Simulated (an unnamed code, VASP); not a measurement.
LiNbO3: VASP beside the unnamed code

```
CELL_PARAMETERS angstrom
2.56624 1.48162 4.61517
-2.56624 1.48162 4.61517
0.00000 -2.96323 4.61517
ATOMIC_POSITIONS crystal
Li 0.30174 0.30174 0.30174
Li 0.80174 0.80174 0.80174
Nb 0.02014 0.02014 0.02014
Nb 0.52014 0.52014 0.52014
O 0.13083 0.37810 0.74039
O 0.74039 0.13083 0.37810
O 0.37810 0.74039 0.13083
O 0.24039 0.87810 0.63083
O 0.87810 0.63083 0.24039
O 0.63083 0.24039 0.87810
```

Alike in both runs: functional HSE06; k mesh 3 × 3 × 3; no spin polarisation.

The unnamed code relaxed the structure, and its values are those at the end. VASP's run is a single point on that final structure, the one shown.

|  | VASP | unnamed code |
| --- | --- | --- |
| version | VASP 6.6.1 | unnamed code |
| potentials or method | VASP PAW PBE potentials, release 64 (Li_sv, Nb_sv, O) | scalar-relativistic, plane waves, PAW |
| plane-wave cutoff (eV) | 520 | 420 |
| occupations | gaussian, width 0.01 eV | fixed |
| valence electrons in the cell | 68 | 68 |

The unnamed code gave:

| Item | Value |
| --- | --- |
| gap on the k mesh at the Fermi level (eV) | 5.18 |
| least direct gap on the mesh (eV) | 5.18 |
| rms of the force components (eV/Å) | 0.000 |

Task: What did VASP give for the same quantities?

Result: gap on the k mesh at the Fermi level (eV): 5.16; least direct gap on the mesh (eV): 5.16; rms of the force components (eV/Å): 0.013.

The k mesh is coarse, so the values compare programs but aren't converged. Noted on VASP's run: the cutoff is under 1.25 times that of the potentials, so the pressure is a little rough.

Run times:

|  | VASP | unnamed code |
| --- | --- | --- |
| wall time | not given | 58 s |
| run on | 2 cores (one MPI rank each) | 8 threads |
| processor | Intel Xeon Platinum 8375C (Ice Lake) | Intel Xeon 6975P-C (Granite Rapids) |
| launch command | `mpirun -np 2 vasp_std > vasp.out` | `dft run input.yaml --threads 8 --pin off --max-ram 16384MiB --backend cpu --events-out ev --progress --plain --runs-dir out` |

Each time is that of a single run on a shared host, so it is rough. The unnamed code's time covers its whole relaxation, of 13 steps. The unnamed code was a development build. These times show the scale of the cost.
